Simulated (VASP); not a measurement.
Here is a VASP 6.6.1 calculation.

File INCAR:

```
ALGO     = Normal         # electronic algorithm
DIPOL    = 0.5 0.5 0.586
EDIFF    = 1E-6           # SCF threshold, eV
ENCUT    = 400            # plane-wave cutoff, eV
GGA      = PE             # functional
GGA_COMPAT= F            
IDIPOL   = 3            
ISIF     = 2              # what is computed and relaxed
ISMEAR   = 0              # smearing method
IVDW     = 12             # dispersion correction
LASPH    = T              # aspherical terms in the spheres
LCHARG   = T              # write CHGCAR
LDIPOL   = T            
LELF     = T              # ELF
LREAL    = F              # projectors in reciprocal space
LVACPOTAV= T            
LVHAR    = T            
LWAVE    = F              # write WAVECAR
NBANDS   = 24             # bands
NELM     = 120            # most SCF steps
NELMDL   = -8           
PREC     = Accurate       # precision mode
SIGMA    = 0.04           # smearing width, eV
```

The input KPOINTS:

```
k-points
0
Gamma
  6 6 1
```

The input POSCAR:

```
As
1.0
    6.1849724165      0.0000000000      0.0000000000
   -3.0924862082      5.3563432344      0.0000000000
    0.0000000000      0.0000000000     19.6000000000
As
6
Direct
    0.6666670000      0.6666670000      0.5515077377
    0.3356189621      1.0016569787      0.5505456847
    0.9988805133      0.3287314257      0.5498575910
    0.3309689257      0.3312496620      0.6221873462
    1.0025507882      0.6647986558      0.6206923412
    0.6667602304      1.0010447294      0.6226938142
```

Potentials or basis: VASP PAW PBE potentials, release 64 (As).

Run with:

```console
$ cat potpaw_PBE.64/As/POTCAR > POTCAR
$ mpirun -np 1 vasp_std > vasp.out
```

Question: Predict the dispersion energy per atom.

Answer: -0.212 eV.

Question: What does it give for the largest force?

Answer: 0.192 eV/Å.

Question: What does it give for the band gap on the k mesh?

Answer: 1.54 eV.

Forces on the atoms (eV/Å):
```
As  -0.064 -0.012 -0.127
As   0.025 -0.021 -0.139
As  -0.005  0.033 -0.092
As   0.031  0.029  0.100
As  -0.021 -0.009  0.190
As   0.034 -0.021  0.068
```

The PBE+D3(BJ) single point behind this (6 atoms in its input) took 13 min of wall time on one MPI rank of Intel Xeon 8259CL. The host was shared with other jobs, which can slow a run.
